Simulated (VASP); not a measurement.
# As in VASP: single point with r2SCAN+rVV10

Aim: the single point of As with r2SCAN+rVV10.

Program: VASP 6.6.1. These are calculated values, not measurements. Logs are shortened: lines on timing, memory, paths and dates and some standing lists are left out, and cuts for length are marked.

### Step 1. The cell of the first run

The cell holds a sheet with vacuum, 2 atoms: a = 3.560 Å, b = 3.560 Å, c = 26.600 Å, α = 90.00°, β = 90.00°, γ = 120.00°.

### Step 2. Single point, r2SCAN+rVV10

The input, POSCAR:

```
As
1.0
    3.5595565652      0.0000000000      0.0000000000
   -1.7797782826      3.0826664117      0.0000000000
    0.0000000000      0.0000000000     26.6000000028
As
2
Direct
    0.3333333333      0.6666666667      0.2636903857
    0.6666666667      0.3333333333      0.3152569826
```

The input, INCAR.step1:

```
SYSTEM = As
PREC     = Accurate       ! precision mode
ENCUT    = 440            ! plane-wave cutoff, eV
ISMEAR   = 0              ! smearing method
SIGMA    = 0.03           ! smearing width, eV
LREAL    = .FALSE.        ! projectors in reciprocal space
LASPH    = .TRUE.         ! aspherical terms in the spheres
NELM     = 120            ! most SCF steps
LDIPOL   = .TRUE.       
IDIPOL   = 3            
DIPOL    = 0.5 0.5 0.289
NBANDS   = 12             ! bands
GGA      = PE             ! functional
ALGO     = Normal         ! electronic algorithm
EDIFF    = 1E-5           ! SCF threshold, eV
LWAVE    = .TRUE.         ! write WAVECAR
LCHARG   = .FALSE.        ! write CHGCAR
GGA_COMPAT= .FALSE.      
NELMDL   = -8
```

The input, INCAR.step2:

```
SYSTEM = As
PREC     = Accurate       ! precision mode
ENCUT    = 440            ! plane-wave cutoff, eV
EDIFF    = 1E-6           ! SCF threshold, eV
ISMEAR   = 0              ! smearing method
SIGMA    = 0.03           ! smearing width, eV
LREAL    = .FALSE.        ! projectors in reciprocal space
LASPH    = .TRUE.         ! aspherical terms in the spheres
NELM     = 120            ! most SCF steps
ALGO     = Normal         ! electronic algorithm
ISIF     = 2              ! what is computed and relaxed
LWAVE    = .FALSE.        ! write WAVECAR
LCHARG   = .FALSE.        ! write CHGCAR
LDIPOL   = .TRUE.       
IDIPOL   = 3            
DIPOL    = 0.5 0.5 0.289
METAGGA  = R2SCAN         ! meta-GGA
LMIXTAU  = .TRUE.       
LUSE_VDW = .TRUE.       
IVDW_NL  = 2            
BPARAM   = 11.95        
CPARAM   = 0.0093       
NBANDS   = 12             ! bands
ISTART   = 1            
GGA_COMPAT= .FALSE.
```

The input, KPOINTS:

```
regular mesh
0
G
  12 12 1
  0 0 0
```

Potentials or basis: VASP PAW PBE potentials, release 64 (As).

Launch:

```sh
$ cat potpaw_PBE.64/As/POTCAR > POTCAR
$ cp INCAR.step1 INCAR
$ mpirun -np 1 vasp_std > vasp.out
$ cp INCAR.step2 INCAR
$ mpirun -np 1 vasp_std > vasp.out
```

OUTCAR:

```text
SYSTEM = As
   PREC = Accurate
   ENCUT = 440
   EDIFF = 1E-6
   ISMEAR = 0
   LREAL = .FALSE.
   LASPH = .TRUE.
   NELM = 120
   ISIF = 2
   METAGGA = R2SCAN
   IVDW_NL = 2
   BPARAM = 11.95
   ISTART = 1

 ion  position               nearest neighbor table
   1  0.333  0.667  0.264-   2 2.47   2 2.47   2 2.47
   2  0.667  0.333  0.315-   1 2.47   1 2.47   1 2.47

  LATTYP: Found a hexagonal cell.
 ALAT       =     3.5595565652
 C/A-ratio  =     7.4728409327

  Lattice vectors:

 A1 = (   3.5595565652,   0.0000000000,   0.0000000000)
 A2 = (  -1.7797782826,   3.0826664117,   0.0000000000)
 A3 = (   0.0000000000,   0.0000000000,  26.6000000028)

Analysis of symmetry for initial positions (statically):
=====================================================================
 Subroutine PRICEL returns:
 Original cell was already a primitive cell.

 Routine SETGRP: Setting up the symmetry group for a
 hexagonal supercell.

 Subroutine GETGRP returns: Found 12 space group operations
 (whereof  6 operations were pure point group operations)
 out of a pool of 24 trial point group operations.

The static configuration has the point symmetry C_3v.
 The point group associated with its full space group is D_3d.

Analysis of symmetry for dynamics (positions and initial velocities):
=====================================================================
 Subroutine PRICEL returns:
 Original cell was already a primitive cell.

 Routine SETGRP: Setting up the symmetry group for a
 hexagonal supercell.

 Subroutine GETGRP returns: Found 12 space group operations
 (whereof  6 operations were pure point group operations)
 out of a pool of 24 trial point group operations.

The dynamic configuration has the point symmetry C_3v.
 The point group associated with its full space group is D_3d.

 Subroutine INISYM returns: Found 12 space group operations
 (whereof  6 operations are pure point group operations),
 and found     1 'primitive' translations

----------------------------------------------------------------------------------------

                                     Primitive cell

  volume of cell :     291.8798

  direct lattice vectors                    reciprocal lattice vectors
     3.559556565  0.000000000  0.000000000     0.280933870  0.162197245  0.000000000
    -1.779778283  3.082666412  0.000000000     0.000000000  0.324394490  0.000000000
     0.000000000  0.000000000 26.600000003     0.000000000  0.000000000  0.037593985

  length of vectors
     3.559556565  3.559556565 26.600000003     0.324394491  0.324394490  0.037593985

  position of ions in fractional coordinates (direct lattice)
     0.333333333  0.666666667  0.263690386
     0.666666667  0.333333333  0.315256983

  ion indices of the primitive-cell ions
   primitive index   ion index
                 1           1
                 2           2

----------------------------------------------------------------------------------------

 KPOINTS: regular mesh

Automatic generation of k-mesh.
 Grid dimensions read from file:
 generate k-points for:   12   12    1

 Generating k-lattice:

  Cartesian coordinates                     Fractional coordinates (reciprocal lattice)
     0.023411156  0.013516437  0.000000000     0.083333333  0.000000000  0.000000000
     0.000000000  0.027032874  0.000000000     0.000000000  0.083333333  0.000000000
     0.000000000  0.000000000  0.037593985     0.000000000  0.000000000  1.000000000

  Length of vectors
     0.027032874  0.027032874  0.037593985

  Shift w.r.t. Gamma in fractional coordinates (k-lattice)
     0.000000000  0.000000000  0.000000000

 Subroutine IBZKPT returns following result:
 ===========================================

 Found     19 irreducible k-points:

 Following reciprocal coordinates:
            Coordinates               Weight
  0.000000  0.000000  0.000000      1.000000
  0.083333 -0.000000  0.000000      6.000000
  0.166667  0.000000  0.000000      6.000000
  0.250000  0.000000  0.000000      6.000000
  0.333333 -0.000000  0.000000      6.000000
  0.416667  0.000000  0.000000      6.000000
[... 11 lines left out ...]
  0.333333  0.250000  0.000000     12.000000
  0.333333  0.333333  0.000000      2.000000
   k-points           NKPTS =     19   k-points in BZ     NKDIM =     19   number of bands    NBANDS=     12
   number of dos      NEDOS =    301   number of ions     NIONS =      2
   total plane-waves  NPLWV = 110592
   dimension x,y,z NGX =    24 NGY =   24 NGZ =  192
   dimension x,y,z NGXF=    48 NGYF=   48 NGZF=  384
   ions per type =               2
   NGX,Y,Z   is equivalent  to a cutoff of  11.21, 11.21, 12.00 a.u.
   NGXF,Y,Z  is equivalent  to a cutoff of  22.42, 22.42, 24.00 a.u.
 SYSTEM =  As
   PREC   = accura    normal or accurate (medium, high low for compatibility)
   ISTART =      1    job   : 0-new  1-cont  2-samecut
   ICHARG =      0    charge: 1-file 2-atom 10-const
   ISPIN  =      1    spin polarized calculation?
   LNONCOLLINEAR =      F non collinear calculations
   LSORBIT =      F    spin-orbit coupling
   LASPH  =      T    aspherical Exc in radial PAW
   ENCUT  =  440.0 eV  32.34 Ry    5.69 a.u.   6.09  6.09 45.50*2*pi/ulx,y,z
   NELM   =    120;   NELMIN=  2; NELMDL=  0     # of ELM steps
   EDIFF  = 0.1E-05   stopping-criterion for ELM
   LREAL  =      F    real-space projection
   EDIFFG = 0.1E-04   stopping-criterion for IOM
   NSW    =      0    number of steps for IOM
   IBRION =     -1    ionic relax: 0-MD 1-quasi-New 2-CG
   NFREE  =      0    steps in history (QN), initial steepest desc. (CG)
   ISIF   =      2    stress and relaxation
   ISYM   =      2    0-nonsym 1-usesym 2-fastsym
   POTIM  = 0.5000    time-step for ionic-motion
   TEBEG  =    0.0;   TEEND  =   0.0 temperature during run
   PSTRESS=    0.0 pullay stress
   NELECT =      10.0000    total number of electrons
   NUPDOWN=      -1.0000    fix difference up-down
   EMIN   =  10.00;   EMAX   =-10.00  energy-range for DOS
   EFERMI =   0.00;   METHOD = LEGACY
   ISMEAR =     0;   SIGMA  =   0.03  broadening in eV -4-tet -1-fermi 0-gaus
   EFERMI_NEDOS =   21; number of points for ismear=-14 and -15
   IALGO  =     38    algorithm
   IMIX   =      4    mixing-type and parameters
     AMIX     =   0.40;   BMIX     =  1.00
     AMIX_MAG =   1.60;   BMIX_MAG =  1.00
  volume/ion in A,a.u.               =     145.94       984.85
  Fermi-wavevector in a.u.,A,eV,Ry     =   0.531708  1.004783  3.846554  0.282714
  Thomas-Fermi vector in A             =   1.554858
   LORBIT       =      0    0 simple, 1 ext, 2 COOP (PROOUT), +10 PAW based schemes
   METAGGA = R2SCAN    functional components
   LHFCALC =     F    Hartree Fock is set to
   AEXX    =    0.0000 exact exchange contribution
   IVDW_NL    =     2    kernel type
   BPARAM     =11.9500
   IVDW    =     0    specifies the selected vdW correction
   LEPSILON=     F    determine dielectric tensor
   LRPA    =     F    only Hartree local field effects (RPA)
 non-spin polarized calculation
 Gauss-broadening in eV      SIGMA  =   0.03
  energy-cutoff  :      440.00
  volume of cell :      291.88
 maximum number of plane-waves:      6180
   NGX = 13   NGY = 13   NGZ = 91

 number of electron      10.0000000 magnetization

 dipolmoment           0.000000      0.000000      0.000002 electrons x Angstroem

 Free energy of the ion-electron system (eV)
  ---------------------------------------------------
  ext. energy  EPLUGINS =         0.00000000
  ---------------------------------------------------
  free energy    TOTEN  =       -28.99568562 eV

  energy without entropy =      -28.99568562  energy(sigma->0) =      -28.99568562

 E-fermi :  -4.0474     XC(G=0):  -1.9283

 val. band max:       -4.2449372172   @ k =   0.0000   0.0000   0.0000
 cond. band min:      -2.3069757086   @ k =   0.3333  -0.0000   0.0000
 fundamental gap:      1.9379615087
 Fermi energy:        -4.0474292769

 k-point     1 :       0.0000    0.0000    0.0000
  band No.  band energies     occupation
      1     -18.5454      2.00000
      2     -11.5727      2.00000
      3      -4.7733      2.00000
      4      -4.2449      2.00000
      5      -4.2449      2.00000
      6      -1.6861      0.00000
      7      -0.3956      0.00000
      8      -0.3956      0.00000
      9       1.2271      0.00000
     10       1.4294      0.00000
     11       1.7794      0.00000
     12       2.0360      0.00000

 k-point     2 :       0.0833   -0.0000    0.0000
  band No.  band energies     occupation
      1     -18.4446      2.00000
      2     -11.5507      2.00000
      3      -5.1611      2.00000
      4      -4.7252      2.00000
      5      -4.4711      2.00000
      6      -1.1372      0.00000
      7      -0.4067      0.00000
      8      -0.1575      0.00000
      9       1.3605      0.00000
     10       1.5394      0.00000
     11       1.8877      0.00000
     12       2.1506      0.00000

 k-point     3 :       0.1667    0.0000    0.0000
  band No.  band energies     occupation
      1     -18.1450      2.00000
      2     -11.5386      2.00000
      3      -6.5962      2.00000
      4      -4.9720      2.00000
      5      -4.6208      2.00000
      6      -1.5954      0.00000
      7       0.3139      0.00000
      8       0.4846      0.00000
      9       1.7046      0.00000
     10       1.8808      0.00000
     11       2.2113      0.00000
     12       2.4824      0.00000
[... 211 lines left out ...]
 k-point    18 :       0.3333    0.2500    0.0000
  band No.  band energies     occupation
      1     -15.3317      2.00000
      2     -13.9759      2.00000
      3      -8.6825      2.00000
      4      -6.8155      2.00000
      5      -5.8188      2.00000
      6      -1.6833      0.00000
      7       0.3628      0.00000
      8       1.0126      0.00000
      9       4.1850      0.00000
     10       4.8648      0.00000
     11       5.1549      0.00000
     12       5.5537      0.00000

 k-point    19 :       0.3333    0.3333    0.0000
  band No.  band energies     occupation
      1     -14.6363      2.00000
      2     -14.6363      2.00000
      3      -8.9405      2.00000
      4      -6.2924      2.00000
      5      -6.2924      2.00000
      6      -1.9453      0.00000
      7       0.8925      0.00000
      8       0.8925      0.00000
      9       4.5588      0.00000
     10       5.5052      0.00000
     11       5.5055      0.00000
     12       6.2463      0.00000

------------------------ aborting loop because EDIFF is reached ----------------------------------------

 vacuum level on the upper side and lower side of the slab       (xc-potential included)         0.059         0.057

  FORCE on cell =-STRESS in cart. coord.  units (eV):
  Direction    XX          YY          ZZ          XY          YZ          ZX
  --------------------------------------------------------------------------------------
  -------------------------------------------------------------------------------------
  Total        0.0937496      0.0937496      0.1242380      0.0000000     -0.0000000      0.0000000
  in kB        0.5146072      0.5146072      0.6819635      0.0000000     -0.0000000      0.0000000
  external PRESSURE =       0.5703926 kB  Pullay stress =       0.0000000 kB

 VOLUME and BASIS-vectors are now :
 -----------------------------------------------------------------------------
  energy-cutoff  :      440.00
  volume of cell :      291.88
      direct lattice vectors                 reciprocal lattice vectors
     3.559556565  0.000000000  0.000000000     0.280933870  0.162197245  0.000000000
    -1.779778283  3.082666412  0.000000000     0.000000000  0.324394490  0.000000000
     0.000000000  0.000000000 26.600000003     0.000000000  0.000000000  0.037593985

 POSITION                                       TOTAL-FORCE (eV/Angst)
 -----------------------------------------------------------------------------------
     -0.00000      2.05511      7.01416         0.000000      0.000000     -0.100319
      1.77978      1.02756      8.38584        -0.000000      0.000000      0.100319
 -----------------------------------------------------------------------------------
    total drift:                               -0.000000     -0.000001      0.000047

  FREE ENERGIE OF THE ION-ELECTRON SYSTEM (eV)
  ---------------------------------------------------
  free  energy   TOTEN  =       -28.9956856219 eV

  energy  without entropy=      -28.9956856219  energy(sigma->0) =      -28.99568562

 vacuum level on the upper side and lower side of the slab         1.518         1.518
```

It took 6.1 min on 1 thread of Intel Xeon 8481C, shared host; peak memory 0.75 GiB.

What came out:

```yaml
Free_energy: -28.9957 eV
Largest_force: 0.100 eV/Å
Band_gap_on_the_k_mesh: 1.94 eV (least direct gap 2.45 eV)
```

Forces in eV/Å, atoms in the order of the input:
```
As   0.000  0.000 -0.100
As   0.000  0.000  0.100
```

Caveat: the PAW data sets were made with another functional, which shifts forces and pressure a little.
